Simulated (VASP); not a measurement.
**CdTe: single point with PBE+D3(BJ)**

The system is CdTe, a slab with vacuum.

```
Cd Te
1.0
     4.67955    0.00000    0.00000
    -2.33977    4.05261    0.00000
     0.00000    0.00000   18.55990
Cd Te
2 2
Cartesian
  0.0000 2.7017 5.0299
  0.2600 4.9532 9.9599
  2.3398 1.3509 4.5000
  2.5997 3.6023 9.4299
```

This cell differs from its parent crystal: layers slid over each other.

| Property | Result |
| --- | --- |
| Program | VASP 6.6.1 |
| Task | single point |
| Functional | PBE |
| Dispersion | D3(BJ) |
| Potentials or basis | VASP PAW PBE potentials, release 64 (Cd, Te) |
| Cutoff | 400 eV |
| k mesh | 6 × 6 × 1 |
| Occupations | gaussian, width 0.05 eV |
| Spin | no spin polarisation |

```json
{
  "Largest force": "0.093 eV/Å",
  "Band gap on the k mesh": "0.59 eV",
  "Dispersion energy per atom": "-0.190 eV"
}
```

Forces on the atoms (eV/Å):
```
Cd  -0.003  0.003  0.087
Cd  -0.003  0.004 -0.032
Te   0.001 -0.006  0.037
Te   0.005 -0.001 -0.093
```

Levels at points of the mesh, in eV from the valence-band top:
| k point | band 15 | band 16 | band 17 | band 18 | band 19 | band 20 | band 21 | band 22 |
| --- | --- | --- | --- | --- | --- | --- | --- | --- |
| (0.00, 0.00, 0.00) | -0.71 | -0.71 | 0.00 | 0.00 | 0.59 | 1.29 | 3.39 | 4.62 |
| (0.50, 0.00, 0.00) | -1.80 | -1.10 | -1.06 | -0.35 | 1.78 | 2.57 | 2.90 | 3.64 |
| (0.00, 0.50, 0.00) | -1.80 | -1.09 | -1.06 | -0.36 | 1.78 | 2.60 | 2.88 | 3.64 |
| (0.50, 0.50, 0.00) | -1.80 | -1.09 | -1.07 | -0.33 | 1.78 | 2.55 | 2.90 | 3.65 |

Run time: 7.2 min on 1 thread of AMD EPYC 7R13, with other jobs on the host, peak memory 0.38 GiB.

Caveat: the cell differs from its parent crystal (layers slid over each other); semilocal functionals underestimate gaps, and a narrow one can read as zero; spin-orbit coupling is left out, which moves the levels of the heavy elements.
